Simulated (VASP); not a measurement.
# Tl (P6_3/mmc) in VASP: a series of runs

Tl is run at these levels: PBE+D3(BJ); tasks: relaxation of cell and atoms, single point.

Program: VASP 6.6.1. These are calculated values, not measurements. Logs are shortened: lines on timing, memory, paths and dates and some standing lists are left out, and cuts for length are marked.

## 1. The cell of the first run

Symmetry: P6_3/mmc, No. 194, hexagonal system. The conventional cell has a = 3.110 Å, b = 3.110 Å, c = 10.208 Å, α = 90.00°, β = 90.00°, γ = 120.00°. Tl (site symmetry -3m) has 12 Tl at 3.11 to 3.12 Å within 4.1 Å. Within 4.1 Å of Tl (site symmetry -6m2) lie 12 Tl at 3.11 to 3.12 Å.

## 2. Relaxation of cell and atoms, PBE+D3(BJ), target pressure 30 GPa, at which the enthalpy is minimised

Contents of INCAR:

```
PREC     = Accurate       # precision mode
ENCUT    = 600            # plane-wave cutoff, eV
EDIFF    = 1E-6           # SCF threshold, eV
ISMEAR   = 0              # smearing method
SIGMA    = 0.1            # smearing width, eV
LREAL    = F              # projectors in reciprocal space
LASPH    = T              # aspherical terms in the spheres
NELM     = 100            # most SCF steps
ALGO     = Normal         # electronic algorithm
ISIF     = 3              # what is computed and relaxed
LWAVE    = F              # write WAVECAR
LCHARG   = F              # write CHGCAR
GGA      = PE             # functional
IVDW     = 12             # dispersion correction
IBRION   = 2              # ionic algorithm
NSW      = 70             # ionic steps
EDIFFG   = -0.008         # ionic threshold
PSTRESS  = 300.0
```

Contents of KPOINTS:

```
Automatic mesh
0
Gamma
  15 15 4
```

Contents of POSCAR:

```
Tl
1.0
    3.1097179556      0.0000000000      0.0000000000
   -1.5548589778      2.6930947482      0.0000000000
    0.0000000000      0.0000000000     10.2075741386
Tl
4
Direct
    0.0000000000      0.0000000000      0.0000000000
    0.3333333333      0.6666666667      0.2500000000
    0.0000000000      0.0000000000      0.5000000000
    0.6666666667      0.3333333333      0.7500000000
```

Potentials or basis: VASP PAW PBE potentials, release 64 (Tl_d).

On the command line:

```sh
cat potpaw_PBE.64/Tl_d/POTCAR > POTCAR
mpirun -np 1 vasp_std > vasp.out
```

OUTCAR:

```text
PREC = Accurate
   ENCUT = 600
   EDIFF = 1E-6
   ISMEAR = 0
   LREAL = F
   LASPH = T
   NELM = 100
   ISIF = 3
   GGA = PE
   IVDW = 12
   IBRION = 2
   NSW = 70
   EDIFFG = -0.008
   PSTRESS = 300.0
 IVDW          = 12

 ion  position               nearest neighbor table
   1  0.000  0.000  0.000-   2 3.12   4 3.12   4 3.12   2 3.12   4 3.12   2 3.12
   2  0.333  0.667  0.250-   1 3.12   3 3.12   1 3.12   3 3.12   1 3.12   3 3.12
   3  0.000  0.000  0.500-   2 3.12   4 3.12   4 3.12   2 3.12   4 3.12   2 3.12
   4  0.667  0.333  0.750-   1 3.12   3 3.12   1 3.12   3 3.12   1 3.12   3 3.12

  LATTYP: Found a hexagonal cell.
 ALAT       =     3.1097179556
 C/A-ratio  =     3.2824758658

  Lattice vectors:

 A1 = (   3.1097179556,   0.0000000000,   0.0000000000)
 A2 = (  -1.5548589778,   2.6930947482,   0.0000000000)
 A3 = (   0.0000000000,   0.0000000000,  10.2075741386)

Analysis of symmetry for initial positions (statically):
=====================================================================
 Subroutine PRICEL returns:
 Original cell was already a primitive cell.

 Routine SETGRP: Setting up the symmetry group for a
 hexagonal supercell.

 Subroutine GETGRP returns: Found 24 space group operations
 (whereof 12 operations were pure point group operations)
 out of a pool of 24 trial point group operations.

The static configuration has the point symmetry D_3d.
 The point group associated with its full space group is D_6h.

Analysis of symmetry for dynamics (positions and initial velocities):
=====================================================================
 Subroutine PRICEL returns:
 Original cell was already a primitive cell.

 Routine SETGRP: Setting up the symmetry group for a
 hexagonal supercell.

 Subroutine GETGRP returns: Found 24 space group operations
 (whereof 12 operations were pure point group operations)
 out of a pool of 24 trial point group operations.

The dynamic configuration has the point symmetry D_3d.
 The point group associated with its full space group is D_6h.

 Subroutine INISYM returns: Found 24 space group operations
 (whereof 12 operations are pure point group operations),
 and found     1 'primitive' translations

----------------------------------------------------------------------------------------

                                     Primitive cell

  volume of cell :      85.4860

  direct lattice vectors                    reciprocal lattice vectors
[... 72 lines left out ...]
 [... further k-points ...]
   k-points           NKPTS =     81   k-points in BZ     NKDIM =     81   number of bands    NBANDS=     31
   number of dos      NEDOS =    301   number of ions     NIONS =      4
   total plane-waves  NPLWV =  65856
   dimension x,y,z NGX =    28 NGY =   28 NGZ =   84
   dimension x,y,z NGXF=    56 NGYF=   56 NGZF=  168
   ions per type =               4
   NGX,Y,Z   is equivalent  to a cutoff of  14.97, 14.97, 13.68 a.u.
   NGXF,Y,Z  is equivalent  to a cutoff of  29.94, 29.94, 27.36 a.u.
 SYSTEM =  unknown system
   PREC   = accura    normal or accurate (medium, high low for compatibility)
   ISTART =      0    job   : 0-new  1-cont  2-samecut
   ICHARG =      2    charge: 1-file 2-atom 10-const
   ISPIN  =      1    spin polarized calculation?
   LNONCOLLINEAR =      F non collinear calculations
   LSORBIT =      F    spin-orbit coupling
   LASPH  =      T    aspherical Exc in radial PAW
   ENCUT  =  600.0 eV  44.10 Ry    6.64 a.u.   6.21  6.21 20.39*2*pi/ulx,y,z
   NELM   =    100;   NELMIN=  2; NELMDL= -5     # of ELM steps
   EDIFF  = 0.1E-05   stopping-criterion for ELM
   LREAL  =      F    real-space projection
   EDIFFG = -.8E-02   stopping-criterion for IOM
   NSW    =     70    number of steps for IOM
   IBRION =      2    ionic relax: 0-MD 1-quasi-New 2-CG
   NFREE  =      1    steps in history (QN), initial steepest desc. (CG)
   ISIF   =      3    stress and relaxation
   ISYM   =      2    0-nonsym 1-usesym 2-fastsym
   POTIM  = 0.5000    time-step for ionic-motion
   TEBEG  =    0.0;   TEEND  =   0.0 temperature during run
   PSTRESS=  300.0 pullay stress
   NELECT =      52.0000    total number of electrons
   NUPDOWN=      -1.0000    fix difference up-down
   EMIN   =  10.00;   EMAX   =-10.00  energy-range for DOS
   EFERMI =   0.00;   METHOD = LEGACY
   ISMEAR =     0;   SIGMA  =   0.10  broadening in eV -4-tet -1-fermi 0-gaus
   EFERMI_NEDOS =   21; number of points for ismear=-14 and -15
   IALGO  =     38    algorithm
   IMIX   =      4    mixing-type and parameters
     AMIX     =   0.40;   BMIX     =  1.00
     AMIX_MAG =   1.60;   BMIX_MAG =  1.00
  volume/ion in A,a.u.               =      21.37       144.22
  Fermi-wavevector in a.u.,A,eV,Ry     =   1.387110  2.621258 26.178616  1.924074
  Thomas-Fermi vector in A             =   2.511362
   LORBIT       =      0    0 simple, 1 ext, 2 COOP (PROOUT), +10 PAW based schemes
   GGA     = PE    functional components
   LHFCALC =     F    Hartree Fock is set to
   AEXX    =    0.0000 exact exchange contribution
   IVDW    =    12    specifies the selected vdW correction
   LEPSILON=     F    determine dielectric tensor
   LRPA    =     F    only Hartree local field effects (RPA)
 conjugate gradient relaxation of ions
 non-spin polarized calculation
 Gauss-broadening in eV      SIGMA  =   0.10
  energy-cutoff  :      600.00
  volume of cell :       85.49
 maximum number of plane-waves:      2896
 NGX is ok and might be reduce to    28

--------------------------------------- Ionic step        1  -------------------------------------------

 number of electron      51.9999997 magnetization

 Free energy of the ion-electron system (eV)
  ---------------------------------------------------
  ext. energy  EPLUGINS =         0.00000000
  ---------------------------------------------------
  free energy    TOTEN  =        -6.49741546 eV

  energy without entropy =       -6.48909239  energy(sigma->0) =       -6.49325392

------------------------ aborting loop because EDIFF is reached ----------------------------------------

 Edisp (eV)   -1.85802

 E8    (eV) :    -0.9758
[... 255 lines left out ...]
--------------------------------------- Ionic step        7  -------------------------------------------

 number of electron      52.0000006 magnetization

 Free energy of the ion-electron system (eV)
  ---------------------------------------------------
  ext. energy  EPLUGINS =         0.00000000
  ---------------------------------------------------
  free energy    TOTEN  =        -5.98120579 eV

  energy without entropy =       -5.97308945  energy(sigma->0) =       -5.97714762

 E-fermi :  10.7570     XC(G=0): -11.9117

 val. band max:       10.7516198170   @ k =   0.3333   0.2000   0.5000
 cond. band min:      10.7942902402   @ k =   0.4667   0.0667   0.0000
 fundamental gap:      0.0426704232
 Fermi energy:        10.7570365699

 k-point     1 :       0.0000    0.0000    0.0000
  band No.  band energies     occupation
      1      -2.3793      2.00000
      2      -2.0745      2.00000
      3      -2.0663      2.00000
      4      -2.0545      2.00000
      5      -1.6882      2.00000
      6      -1.6882      2.00000
[... 805 lines left out ...]
     30      12.7392      0.00000
     31      13.3460      0.00000

 [... further k-points ...]

------------------------ aborting loop because EDIFF is reached ----------------------------------------

 Edisp (eV)   -1.92008

 E8    (eV) :    -1.0089
[... 31 lines left out ...]
  energy  without entropy=       -7.8931681056  energy(sigma->0) =       -7.89722628

  enthalpy is  TOTEN    =         7.6086840793 eV   P V=       15.5099685245

 reached required accuracy - stopping structural energy minimisation
```

OSZICAR:

```text
N       E                     dE             d eps       ncg     rms          rms(c)
DAV:   1     0.347934703052E+03    0.34793E+03   -0.31432E+04  5038   0.185E+03
DAV:   2     0.201152486237E+01   -0.34592E+03   -0.34098E+03  5386   0.404E+02
[... 54 lines left out ...]
   6 F= 0.76086996E+01 E0= 0.76127973E+01  d E =-.253986E-03
       N       E                     dE             d eps       ncg     rms          rms(c)
DAV:   1    -0.598277549306E+01   -0.12664E-02   -0.69272E-02  5547   0.162E+00    0.178E-01
DAV:   2    -0.598171407399E+01    0.10614E-02   -0.77763E-04  5330   0.227E-01    0.104E-01
DAV:   3    -0.598120134571E+01    0.51273E-03   -0.10505E-03  5449   0.254E-01    0.137E-02
DAV:   4    -0.598120612286E+01   -0.47772E-05   -0.64091E-05  5400   0.559E-02    0.517E-03
DAV:   5    -0.598120579114E+01    0.33172E-06   -0.13852E-06  3607   0.112E-02
   7 F= 0.76086841E+01 E0= 0.76127422E+01  d E =-.269519E-03
```

Wall time 20 min (1 thread of Intel Xeon 6975P-C (Granite Rapids), shared host); peak memory 0.39 GiB.

What came out:

```yaml
Free_energy: -7.9013 eV
Relaxed_volume: 20.71 Å³/atom
Relaxed_cell: a = 3.084 Å, b = 3.084 Å, c = 10.058 Å, α = 90.00°, β = 90.00°, γ = 120.00°
Space_group_after_relaxing_to_0.1_Å: P6_3/mmc (No. 194)
Energy_change_on_relaxing_the_run_minimises_the_enthalpy: +113.5 meV/atom
Ionic_steps: 7
Pressure_after_relaxing: 30.0 GPa
Band_gap_on_the_k_mesh: zero (bands 26 and 27 overlap by 6.01 eV)
Dispersion_energy_per_atom: -0.480 eV
```

Step by step:
```
step  energy change (eV)  largest force (eV/Å)  pressure (GPa)  volume (Å³)
   1              0.0000                0.0000           25.00        85.49
   2              1.6550                0.0000           42.91        77.50
   3              0.4440                0.0000           29.89        82.89
   4              0.4539                0.0000           30.00        82.84
   5              0.4538                0.0000           30.00        82.83
   6              0.4539                0.0000           29.99        82.83
   7              0.4542                0.0000           29.99        82.83
```

Final structure:
```xyz
4
Lattice="3.0837 0.0000 0.0000 -1.5418 2.6706 0.0000 0.0000 0.0000 10.0583" Properties=species:S:1:pos:R:3 pbc="T T T"
Tl    0.0000    0.0000    0.0000
Tl    0.0000    1.7804    2.5146
Tl   -1.5418    2.6706    5.0292
Tl    1.5418    0.8902    7.5438
```

Caveat: the cell is relaxed towards a set pressure, so the run minimises the enthalpy, not the energy; spin-orbit coupling is left out, which moves the levels of the heavy elements.

## 3. Single point, PBE+D3(BJ)

This run uses another cell than the first one, of 25.08 Å³/atom.

Contents of INCAR:

```
ALGO = Fast
EDIFF = 1E-7
ENCUT = 520
GGA = PE
ISIF = 2
ISMEAR = 0
IVDW = 12
LASPH = True
LCHARG = False
LREAL = False
LWAVE = False
NBANDS = 34
NELM = 100
PREC = Accurate
SIGMA = 0.1
```

Contents of KPOINTS:

```
k-points
0
Gamma
  15 15 4
```

Contents of POSCAR:

```
Tl
1.0
    3.2800719755      0.0000000000      0.0000000000
   -1.6400359877      2.8406256571      0.0000000000
    0.0000000000      0.0000000000     10.7667570975
Tl
4
Direct
    0.0000000000      0.0000000000      0.0000000000
    0.3333333333      0.6666666667      0.2500000000
    0.0000000000      0.0000000000      0.5000000000
    0.6666666667      0.3333333333      0.7500000000
```

Potentials or basis: VASP PAW PBE potentials, release 64 (Tl_d).

On the command line:

```sh
cat potpaw_PBE.64/Tl_d/POTCAR > POTCAR
mpirun -np 1 vasp_std > vasp.out
```

OUTCAR:

```text
EDIFF = 1E-7
   ENCUT = 520
   GGA = PE
   ISIF = 2
   ISMEAR = 0
   IVDW = 12
   LASPH = True
   LREAL = False
   NELM = 100
   PREC = Accurate
 IVDW          = 12

 ion  position               nearest neighbor table
   1  0.000  0.000  0.000-   2 3.29   4 3.29   4 3.29   2 3.29   4 3.29   2 3.29
   2  0.333  0.667  0.250-   1 3.29   3 3.29   1 3.29   3 3.29   1 3.29   3 3.29
   3  0.000  0.000  0.500-   2 3.29   4 3.29   4 3.29   2 3.29   4 3.29   2 3.29
   4  0.667  0.333  0.750-   1 3.29   3 3.29   1 3.29   3 3.29   1 3.29   3 3.29

  LATTYP: Found a hexagonal cell.
 ALAT       =     3.2800719755
 C/A-ratio  =     3.2824758657

  Lattice vectors:

 A1 = (   3.2800719755,   0.0000000000,   0.0000000000)
 A2 = (  -1.6400359877,   2.8406256571,   0.0000000000)
 A3 = (   0.0000000000,   0.0000000000,  10.7667570975)

Analysis of symmetry for initial positions (statically):
=====================================================================
 Subroutine PRICEL returns:
 Original cell was already a primitive cell.

 Routine SETGRP: Setting up the symmetry group for a
 hexagonal supercell.

 Subroutine GETGRP returns: Found 24 space group operations
 (whereof 12 operations were pure point group operations)
 out of a pool of 24 trial point group operations.

The static configuration has the point symmetry D_3d.
 The point group associated with its full space group is D_6h.

Analysis of symmetry for dynamics (positions and initial velocities):
=====================================================================
 Subroutine PRICEL returns:
 Original cell was already a primitive cell.

 Routine SETGRP: Setting up the symmetry group for a
 hexagonal supercell.

 Subroutine GETGRP returns: Found 24 space group operations
 (whereof 12 operations were pure point group operations)
 out of a pool of 24 trial point group operations.

The dynamic configuration has the point symmetry D_3d.
[... 123 lines left out ...]
     AMIX     =   0.40;   BMIX     =  1.00
     AMIX_MAG =   1.60;   BMIX_MAG =  1.00
  volume/ion in A,a.u.               =      25.08       169.25
  Fermi-wavevector in a.u.,A,eV,Ry     =   1.315069  2.485120 23.530001  1.729406
  Thomas-Fermi vector in A             =   2.445278
   LORBIT       =      0    0 simple, 1 ext, 2 COOP (PROOUT), +10 PAW based schemes
   GGA     = PE    functional components
   LHFCALC =     F    Hartree Fock is set to
   AEXX    =    0.0000 exact exchange contribution
   IVDW    =    12    specifies the selected vdW correction
   LEPSILON=     F    determine dielectric tensor
   LRPA    =     F    only Hartree local field effects (RPA)
 non-spin polarized calculation
 RMM-DIIS sequential band-by-band and
 Gauss-broadening in eV      SIGMA  =   0.10
  energy-cutoff  :      520.00
  volume of cell :      100.32
 maximum number of plane-waves:      2732
   NGX = 13   NGY = 13   NGZ = 41

 number of electron      52.0000007 magnetization

 Free energy of the ion-electron system (eV)
  ---------------------------------------------------
  ext. energy  EPLUGINS =         0.00000000
  ---------------------------------------------------
  free energy    TOTEN  =        -8.20213215 eV

  energy without entropy =       -8.19405653  energy(sigma->0) =       -8.19809434

 E-fermi :   8.0595     XC(G=0): -10.8663

 val. band max:        8.0394835902   @ k =   0.2667   0.1333   0.0000
 cond. band min:       8.0624874749   @ k =   0.2667   0.2000   0.0000
 fundamental gap:      0.0230038847
 Fermi energy:         8.0595045473

 k-point     1 :       0.0000    0.0000    0.0000
  band No.  band energies     occupation
      1      -4.1272      2.00000
      2      -3.9452      2.00000
      3      -3.9253      2.00000
      4      -3.7797      2.00000
      5      -3.7725      2.00000
      6      -3.7725      2.00000
[... 877 lines left out ...]
     33      12.2203      0.00000
     34      13.4347      0.00000

 [... further k-points ...]

------------------------ aborting loop because EDIFF is reached ----------------------------------------

 Edisp (eV)   -1.57204

 E8    (eV) :    -0.8236

  FORCE on cell =-STRESS in cart. coord.  units (eV):
  Direction    XX          YY          ZZ          XY          YZ          ZX
  --------------------------------------------------------------------------------------
  -------------------------------------------------------------------------------------
  Total       4.96323     4.96323     4.95015     0.00000     0.00000     0.00000
  in kB      79.26706    79.26706    79.05817     0.00000     0.00000     0.00000
  external pressure =       79.20 kB  Pullay stress =        0.00 kB

 VOLUME and BASIS-vectors are now :
 -----------------------------------------------------------------------------
  energy-cutoff  :      520.00
  volume of cell :      100.32
      direct lattice vectors                 reciprocal lattice vectors
     3.280071975  0.000000000  0.000000000     0.304871359  0.176017561  0.000000000
    -1.640035988  2.840625657  0.000000000     0.000000000  0.352035122  0.000000000
     0.000000000  0.000000000 10.766757097     0.000000000  0.000000000  0.092878477

 POSITION                                       TOTAL-FORCE (eV/Angst)
 -----------------------------------------------------------------------------------
      0.00000      0.00000      0.00000        -0.000000      0.000000     -0.000000
     -0.00000      1.89375      2.69169         0.000000     -0.000000      0.000000
      0.00000      0.00000      5.38338        -0.000000      0.000000     -0.000000
      1.64004      0.94688      8.07507        -0.000000      0.000000      0.000000
 -----------------------------------------------------------------------------------
    total drift:                               -0.000000      0.000000     -0.000000

  FREE ENERGIE OF THE ION-ELECTRON SYSTEM (eV)
  ---------------------------------------------------
  free  energy   TOTEN  =        -9.7741686276 eV

  energy  without entropy=       -9.7660930081  energy(sigma->0) =       -9.77013082
```

Wall time 2.8 min (1 thread of Intel Xeon Platinum 8488C (Sapphire Rapids), shared host); peak memory 0.34 GiB.

What came out:

```yaml
Free_energy: -9.7742 eV
Pressure: 7.9 GPa
Band_gap_on_the_k_mesh: zero (bands 26 and 27 overlap by 4.98 eV)
Dispersion_energy_per_atom: -0.393 eV
```

Levels at points of the mesh, in eV from the Fermi level:
```csv
k point,band 23,band 24,band 25,band 26,band 27,band 28,band 29,band 30
"(0.00, 0.00, 0.00)",-9.39,-5.31,-3.51,3.40,3.41,9.22,9.22,10.27
"(0.00, 0.00, 0.50)",-7.39,-7.39,-0.72,-0.72,7.96,7.96,9.53,9.53
```

Caveat: the cell stands under pressure; spin-orbit coupling is left out, which moves the levels of the heavy elements.

(Continued in part 2 of 2.)

The gap in the log of VASP goes by the Fermi energy; the results here count the filled bands.